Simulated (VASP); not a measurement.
The system is BaF2.

```xyz
3
Lattice="0.0000 3.1000 3.1000 3.1000 0.0000 3.1000 3.1000 3.1000 0.0000" Properties=species:S:1:pos:R:3 pbc="T T T"
Ba    0.0000    0.0000    0.0000
F     1.5500    1.5500    1.5500
F     4.6501    4.6501    4.6501
```

| Property | Result |
| --- | --- |
| Program | VASP 6.6.1 |
| Task | relaxation of cell and atoms |
| Functional | PBE |
| Potentials or basis | VASP PAW PBE potentials, release 64 (Ba_sv, F) |
| Cutoff | 600 eV |
| k mesh | 6 × 6 × 6 |
| Occupations | gaussian, width 0.02 eV |
| Spin | no spin polarisation |

At the start: pressure 2.3 GPa; volume 19.86 Å³/atom.

Q: How do energy, volume and symmetry change on relaxing?

A: Over 3 steps the energy falls by 5.4 meV/atom and the volume is 20.65 Å³/atom (+4.0 %); space group Fm-3m (No. 225, to 0.1 Å) before and after.

The path:
| step | energy change (eV) | largest force (eV/Å) | pressure (GPa) | volume (Å³) |
| --- | --- | --- | --- | --- |
| 1 | 0.0000 | 0.0000 | 2.28 | 59.58 |
| 2 | -0.0162 | 0.0000 | -0.08 | 62.06 |
| 3 | -0.0162 | 0.0000 | 0.00 | 61.95 |

Final structure:
```
CELL_PARAMETERS angstrom
0.00000 3.14061 3.14061
3.14061 0.00000 3.14061
3.14061 3.14061 0.00000
ATOMIC_POSITIONS crystal
Ba 0.00000 0.00000 0.00000
F 0.25000 0.25000 0.25000
F 0.75000 0.75000 0.75000
```

The PBE cell relaxation behind this (3 atoms in its input) took 43 s of wall time on one MPI rank of Intel Xeon Platinum 8259CL (Skylake/Cascade Lake). Command: `mpirun -np 1 vasp_std > vasp.out`. The host was shared with other jobs, which can slow a run.
